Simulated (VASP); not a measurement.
Here is a VASP 6.6.1 calculation.

The input INCAR:

```
ALGO     = Normal         # electronic algorithm
EDIFF    = 1E-8           # SCF threshold, eV
ENCUT    = 520            # plane-wave cutoff, eV
GGA      = PS             # functional
GGA_COMPAT= False        
ISIF     = 2              # what is computed and relaxed
ISMEAR   = -1             # smearing method
LASPH    = True           # aspherical terms in the spheres
LCHARG   = False          # write CHGCAR
LEFG     = True         
LREAL    = False          # projectors in reciprocal space
LWAVE    = False          # write WAVECAR
NBANDS   = 9              # bands
NELM     = 120            # most SCF steps
PREC     = Accurate       # precision mode
SIGMA    = 0.08           # smearing width, eV
```

The input KPOINTS:

```
k-points
0
Gamma
  12 12 7
```

The input POSCAR:

```
Mg
1.0
    3.1129933865      0.0000000000      0.0000000000
   -1.5564966932      2.6959313546      0.0000000000
    0.0000000000      0.0000000000      5.2103300000
Mg
2
Direct
    0.3333333333      0.6666666667      0.2500000000
    0.6666666667      0.3333333333      0.7500000000
```

Potentials or basis: VASP PAW PBE potentials, release 64 (Mg).

The run is started by

```bash
$ cat potpaw_PBE.64/Mg/POTCAR > POTCAR
$ mpirun -np 1 vasp_std > vasp.out
```

Task: Estimate the band gap on the k mesh.

Result: Zero (bands 2 and 3 overlap by 2.59 eV).

Task: Estimate the pressure.

Result: 1.2 GPa.

Stress tensor (GPa, compression positive):
```
 2.12  0.00  0.00
 0.00  2.12  0.00
 0.00  0.00 -0.69
```

Caveat: the cell differs from its parent crystal (equal xx and yy strain of -3 %); without QUAD_EFG the Cq values of the log hold for a quadrupole moment of 1 mb, not for the nuclei; the PAW data sets were made with another functional, which shifts forces and pressure a little.

The VASP run behind this (2 atoms in its input) took 23 s of wall time on one MPI rank of Intel Xeon 8481C. The host was shared, so the time is rough.
